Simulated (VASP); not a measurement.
# Na2ZnGa (P1) in VASP: single point with r2SCAN

Aim: the single point of Na2ZnGa with r2SCAN.

Everything below comes from runs of VASP 6.6.1. Logs are shortened: lines on timing, memory, paths and dates and some standing lists are left out, and cuts for length are marked.

### 1 The cell of the first run

The typed cell holds 8 atoms: a = 6.130 Å, b = 5.969 Å, c = 5.378 Å, α = 89.01°, β = 86.33°, γ = 77.25°.

### 2 Single point, r2SCAN

The input, POSCAR:

```
Na2ZnGa
1.0
    4.7756436700      3.8392402000     -0.1902743800
    4.6738390900     -3.7131170100     -0.0499425200
    0.1437345100      0.1040262000     -5.3753862600
Ga Zn Na
2 2 4
Direct
    0.7653479666      0.2209116879      0.7386946589
    0.2032556684      0.7849127195      0.2555760861
    0.4846377724      0.5040569273      0.9965783979
    0.4860725003      0.5046055978      0.4969919735
    0.3044674464      0.0411417971      0.7486528755
    0.6647628806      0.9655643956      0.2456062948
    0.0186991183      0.3243884667      0.2428672428
    0.9500206470      0.6827114080      0.7503504706
```

The input, INCAR.step1:

```
  PREC = Accurate
  ENCUT = 520
  ISMEAR = -1
  SIGMA = 0.1
  LREAL = False
  LASPH = True
  NELM = 100
  NBANDS = 49
  GGA = PE
  ALGO = Normal
  EDIFF = 1E-4
  LWAVE = True
  LCHARG = False
```

The input, INCAR.step2:

```
  PREC = Accurate
  ENCUT = 520
  EDIFF = 1E-6
  ISMEAR = -1
  SIGMA = 0.1
  LREAL = False
  LASPH = True
  NELM = 100
  ALGO = Normal
  ISIF = 2
  LWAVE = False
  LCHARG = False
  METAGGA = R2SCAN
  LMIXTAU = True
  NBANDS = 49
  ISTART = 1
```

The input, KPOINTS:

```
Automatic mesh
0
Gamma
  3 3 4
  0 0 0.5
```

Potentials or basis: VASP PAW PBE potentials, release 64 (Ga_d, Zn, Na_pv).

On the command line:

```sh
$ cat potpaw_PBE.64/Ga_d/POTCAR potpaw_PBE.64/Zn/POTCAR potpaw_PBE.64/Na_pv/POTCAR > POTCAR
$ cp INCAR.step1 INCAR
$ mpirun -np 1 vasp_std > vasp.out
$ cp INCAR.step2 INCAR
$ mpirun -np 1 vasp_std > vasp.out
```

OUTCAR:

```text
PREC = Accurate
   ENCUT = 520
   EDIFF = 1E-6
   ISMEAR = -1
   LREAL = False
   LASPH = True
   NELM = 100
   ISIF = 2
   METAGGA = R2SCAN
   ISTART = 1

 ion  position               nearest neighbor table
   1  0.765  0.221  0.739-   3 2.50   4 2.53
   2  0.203  0.785  0.256-   3 2.49   4 2.53
   3  0.485  0.504  0.997-   2 2.49   1 2.50   4 2.69   4 2.69
   4  0.486  0.505  0.497-   1 2.53   2 2.53   3 2.69   3 2.69
   5  0.304  0.041  0.749-
   6  0.665  0.966  0.246-
   7  0.019  0.324  0.243-
   8  0.950  0.683  0.750-

  Warning from LATTYP: Got some problem with cell dimensions!
  Tried to take original basis but could not verify dimensions!
  LATTYP: Found a triclinic cell.
 ALAT       =     6.1304764999
 B/A-ratio  =     1.7337334992
 C/A-ratio  =     1.2322609621
 COS(alpha) =     0.0049023960
 COS(beta)  =     0.6371644331
 COS(gamma) =     0.6683504012

  Lattice vectors:

 A1 = (  -4.7756436700,  -3.8392402000,   0.1902743800)
 A2 = (  -9.3057482500,  -0.0220969900,  -5.1351693600)
 A3 = (  -0.1018045800,  -7.5523572100,   0.1403318600)

Analysis of symmetry for initial positions (statically):
=====================================================================
 Subroutine PRICEL returns:
 Original cell was already a primitive cell.

 Routine SETGRP: Setting up the symmetry group for a
 triclinic supercell.

 Subroutine GETGRP returns: Found  1 space group operations
 (whereof  1 operations were pure point group operations)
 out of a pool of  2 trial point group operations.

The static configuration has the point symmetry C_1 .

Analysis of symmetry for dynamics (positions and initial velocities):
=====================================================================
 Subroutine PRICEL returns:
 Original cell was already a primitive cell.

 Routine SETGRP: Setting up the symmetry group for a
 triclinic supercell.

 Subroutine GETGRP returns: Found  1 space group operations
 (whereof  1 operations were pure point group operations)
 out of a pool of  2 trial point group operations.

The dynamic configuration has the point symmetry C_1 .

 Subroutine INISYM returns: Found  1 space group operations
 (whereof  1 operations are pure point group operations),
 and found     1 'primitive' translations

----------------------------------------------------------------------------------------

                                     Primitive cell

  volume of cell :     191.5782

  direct lattice vectors                    reciprocal lattice vectors
     4.775643670  3.839240200 -0.190274380     0.104211386  0.131103159  0.005323699
     4.673839090 -3.713117010 -0.049942520     0.107619769 -0.133854350  0.000287294
     0.143734510  0.104026200 -5.375386260    -0.004688697 -0.003397067 -0.186224257

  length of vectors
     6.130476500  5.969464300  5.378313723     0.167560118  0.171752975  0.186314245

  position of ions in fractional coordinates (direct lattice)
     0.765347967  0.220911688  0.738694659
     0.203255668  0.784912719  0.255576086
     0.484637772  0.504056927  0.996578398
     0.486072500  0.504605598  0.496991974
     0.304467446  0.041141797  0.748652875
     0.664762881  0.965564396  0.245606295
     0.018699118  0.324388467  0.242867243
     0.950020647  0.682711408  0.750350471

  ion indices of the primitive-cell ions
   primitive index   ion index
                 1           1
                 2           2
                 3           3
                 4           4
                 5           5
                 6           6
                 7           7
                 8           8

----------------------------------------------------------------------------------------

 KPOINTS: Automatic mesh

Automatic generation of k-mesh.
 Grid dimensions read from file:
 generate k-points for:    3    3    4

 Generating k-lattice:

  Cartesian coordinates                     Fractional coordinates (reciprocal lattice)
     0.034737129  0.043701053  0.001774566     0.333333333  0.000000000  0.000000000
     0.035873256 -0.044618117  0.000095765     0.000000000  0.333333333  0.000000000
    -0.001172174 -0.000849267 -0.046556064     0.000000000 -0.000000000  0.250000000

  Length of vectors
     0.055853373  0.057250992  0.046578561

  Shift w.r.t. Gamma in fractional coordinates (k-lattice)
     0.000000000  0.000000000  0.500000000

 Subroutine IBZKPT returns following result:
 ===========================================

 Found     18 irreducible k-points:

 Following reciprocal coordinates:
            Coordinates               Weight
 -0.000000 -0.000000  0.125000      2.000000
  0.333333  0.000000  0.125000      2.000000
 -0.333333  0.000000  0.125000      2.000000
  0.000000  0.333333  0.125000      2.000000
  0.333333  0.333333  0.125000      2.000000
 -0.333333  0.333333  0.125000      2.000000
[... 10 lines left out ...]
  0.333333 -0.333333  0.375000      2.000000
 -0.333333 -0.333333  0.375000      2.000000
   k-points           NKPTS =     18   k-points in BZ     NKDIM =     18   number of bands    NBANDS=     49
   number of dos      NEDOS =    301   number of ions     NIONS =      8
   total plane-waves  NPLWV =  92160
   dimension x,y,z NGX =    48 NGY =   48 NGZ =   40
   dimension x,y,z NGXF=    96 NGYF=   96 NGZF=   80
   ions per type =               2   2   4
   NGX,Y,Z   is equivalent  to a cutoff of  13.02, 13.37, 12.36 a.u.
   NGXF,Y,Z  is equivalent  to a cutoff of  26.03, 26.74, 24.73 a.u.
 SYSTEM =  unknown system
   PREC   = accura    normal or accurate (medium, high low for compatibility)
   ISTART =      1    job   : 0-new  1-cont  2-samecut
   ICHARG =      0    charge: 1-file 2-atom 10-const
   ISPIN  =      1    spin polarized calculation?
   LNONCOLLINEAR =      F non collinear calculations
   LSORBIT =      F    spin-orbit coupling
   LASPH  =      T    aspherical Exc in radial PAW
   ENCUT  =  520.0 eV  38.22 Ry    6.18 a.u.  11.40 11.10 10.00*2*pi/ulx,y,z
   NELM   =    100;   NELMIN=  2; NELMDL=  0     # of ELM steps
   EDIFF  = 0.1E-05   stopping-criterion for ELM
   LREAL  =      F    real-space projection
   EDIFFG = 0.1E-04   stopping-criterion for IOM
   NSW    =      0    number of steps for IOM
   IBRION =     -1    ionic relax: 0-MD 1-quasi-New 2-CG
   NFREE  =      0    steps in history (QN), initial steepest desc. (CG)
   ISIF   =      2    stress and relaxation
   ISYM   =      2    0-nonsym 1-usesym 2-fastsym
   POTIM  = 0.5000    time-step for ionic-motion
   TEBEG  =    0.0;   TEEND  =   0.0 temperature during run
   PSTRESS=    0.0 pullay stress
   NELECT =      78.0000    total number of electrons
   NUPDOWN=      -1.0000    fix difference up-down
   EMIN   =  10.00;   EMAX   =-10.00  energy-range for DOS
   EFERMI =   0.00;   METHOD = LEGACY
   ISMEAR =    -1;   SIGMA  =   0.10  broadening in eV -4-tet -1-fermi 0-gaus
   EFERMI_NEDOS =   21; number of points for ismear=-14 and -15
   IALGO  =     38    algorithm
   IMIX   =      4    mixing-type and parameters
     AMIX     =   0.40;   BMIX     =  1.00
     AMIX_MAG =   1.60;   BMIX_MAG =  1.00
  volume/ion in A,a.u.               =      23.95       161.60
  Fermi-wavevector in a.u.,A,eV,Ry     =   1.213364  2.292925 20.031195  1.472251
  Thomas-Fermi vector in A             =   2.348818
   LORBIT       =      0    0 simple, 1 ext, 2 COOP (PROOUT), +10 PAW based schemes
   METAGGA = R2SCAN    functional components
   LHFCALC =     F    Hartree Fock is set to
   AEXX    =    0.0000 exact exchange contribution
   IVDW    =     0    specifies the selected vdW correction
   LEPSILON=     F    determine dielectric tensor
   LRPA    =     F    only Hartree local field effects (RPA)
 non-spin polarized calculation
  energy-cutoff  :      520.00
  volume of cell :      191.58
 maximum number of plane-waves:      5179
 NGX is ok and might be reduce to    48
   NGX = 23   NGY = 23   NGZ = 19

 number of electron      78.0000004 magnetization

 Free energy of the ion-electron system (eV)
  ---------------------------------------------------
  ext. energy  EPLUGINS =         0.00000000
  ---------------------------------------------------
  free energy    TOTEN  =       -55.29900156 eV

  energy without entropy =      -55.17289829  energy(sigma->0) =      -55.23594993

 E-fermi :   1.5642     XC(G=0):  -9.1608

 val. band max:        1.5399424996   @ k =   0.3333  -0.3333   0.1250
 cond. band min:       1.5741417978   @ k =   0.3333  -0.3333   0.3750
 fundamental gap:      0.0341992982
 Fermi energy:         1.5641531422

 k-point     1 :      -0.0000   -0.0000    0.1250
  band No.  band energies     occupation
      1     -23.8344      2.00000
      2     -23.8190      2.00000
      3     -23.8085      2.00000
      4     -23.8071      2.00000
      5     -23.8040      2.00000
      6     -23.8017      2.00000
[... 41 lines left out ...]
     48       7.2583      0.00000
     49       7.8432      0.00000

 k-point     2 :       0.3333    0.0000    0.1250
  band No.  band energies     occupation
      1     -23.8336      2.00000
      2     -23.8172      2.00000
      3     -23.8138      2.00000
      4     -23.8063      2.00000
      5     -23.8029      2.00000
      6     -23.7999      2.00000
[... 41 lines left out ...]
     48       6.5735      0.00000
     49       7.1993      0.00000

 k-point     3 :      -0.3333    0.0000    0.1250
  band No.  band energies     occupation
      1     -23.8297      2.00000
      2     -23.8251      2.00000
      3     -23.8113      2.00000
      4     -23.8052      2.00000
      5     -23.8016      2.00000
      6     -23.7998      2.00000
[... 41 lines left out ...]
     48       7.0360      0.00000
     49       7.4143      0.00000

 k-point     4 :       0.0000    0.3333    0.1250
  band No.  band energies     occupation
      1     -23.8316      2.00000
      2     -23.8229      2.00000
      3     -23.8101      2.00000
      4     -23.8068      2.00000
      5     -23.8034      2.00000
      6     -23.8000      2.00000
[... 665 lines left out ...]
     48       7.8279      0.00000
     49       8.1630      0.00000

 k-point    17 :       0.3333   -0.3333    0.3750
  band No.  band energies     occupation
      1     -23.8353      2.00000
      2     -23.8177      2.00000
      3     -23.8135      2.00000
      4     -23.8117      2.00000
      5     -23.8040      2.00000
      6     -23.8008      2.00000
[... 41 lines left out ...]
     48       7.9843      0.00000
     49       8.1272      0.00000

 k-point    18 :      -0.3333   -0.3333    0.3750
  band No.  band energies     occupation
      1     -23.8339      2.00000
      2     -23.8211      2.00000
      3     -23.8178      2.00000
      4     -23.8061      2.00000
      5     -23.8027      2.00000
      6     -23.7981      2.00000
[... 41 lines left out ...]
     48       7.8518      0.00000
     49       8.1431      0.00000

------------------------ aborting loop because EDIFF is reached ----------------------------------------

  FORCE on cell =-STRESS in cart. coord.  units (eV):
  Direction    XX          YY          ZZ          XY          YZ          ZX
  --------------------------------------------------------------------------------------
  -------------------------------------------------------------------------------------
  Total       -0.2898345     -1.5360312     -1.0938618     -0.4390782      0.1482034      0.7053397
  in kB       -2.4238987    -12.8458970     -9.1480148     -3.6720310      1.2394313      5.8987878
  external PRESSURE =      -8.1392702 kB  Pullay stress =       0.0000000 kB

 VOLUME and BASIS-vectors are now :
 -----------------------------------------------------------------------------
  energy-cutoff  :      520.00
  volume of cell :      191.58
      direct lattice vectors                 reciprocal lattice vectors
     4.775643670  3.839240200 -0.190274380     0.104211386  0.131103159  0.005323699
     4.673839090 -3.713117010 -0.049942520     0.107619769 -0.133854350  0.000287294
     0.143734510  0.104026200 -5.375386260    -0.004688697 -0.003397067 -0.186224257

 POSITION                                       TOTAL-FORCE (eV/Angst)
 -----------------------------------------------------------------------------------
      4.79371      2.19493     -4.12743         0.021846      0.010546     -0.008010
      4.67597     -2.10754     -1.45170        -0.009685     -0.015488      0.002268
      4.81358      0.09269     -5.47438        -0.001128     -0.005121      0.003433
      4.75119      0.04419     -2.78921        -0.014945     -0.009809      0.004476
      1.75393      1.09404     -4.08429         0.032636     -0.001993      0.000631
      7.72287     -1.00752     -1.49494        -0.004233     -0.011495      0.013650
      1.64035     -1.10744     -1.32526        -0.010338      0.024414     -0.009945
      7.83569      1.19043     -4.24828        -0.014152      0.008946     -0.006503
 -----------------------------------------------------------------------------------
    total drift:                               -0.004406      0.017332      0.026288

  FREE ENERGIE OF THE ION-ELECTRON SYSTEM (eV)
  ---------------------------------------------------
  free  energy   TOTEN  =       -55.2990015557 eV

  energy  without entropy=      -55.1728982946  energy(sigma->0) =      -55.23594993
```

It took 9.3 min on 1 thread of Intel Xeon Platinum 8259CL at 2.50GHz (Skylake/Cascade Lake), shared host; peak memory 0.4 GiB.

Results:

| Quantity | Value |
| --- | --- |
| Free energy | -55.2990 eV |
| Pressure | -0.8 GPa |
| Largest force | 0.033 eV/Å |
| Band gap on the k mesh | zero (band 39 reaches 1.68 eV, above the bottom of band 40 at 1.08 eV) |

Forces in eV/Å, atoms in the order of the input:
```
Ga   0.022  0.011 -0.008
Ga  -0.010 -0.015  0.002
Zn  -0.001 -0.005  0.003
Zn  -0.015 -0.010  0.004
Na   0.033 -0.002  0.001
Na  -0.004 -0.011  0.014
Na  -0.010  0.024 -0.010
Na  -0.014  0.009 -0.007
```

Stress tensor (GPa, compression positive):
```
-0.24 -0.37  0.59
-0.37 -1.28  0.12
 0.59  0.12 -0.91
```

Caveat: the PAW data sets were made with another functional, which shifts forces and pressure a little.
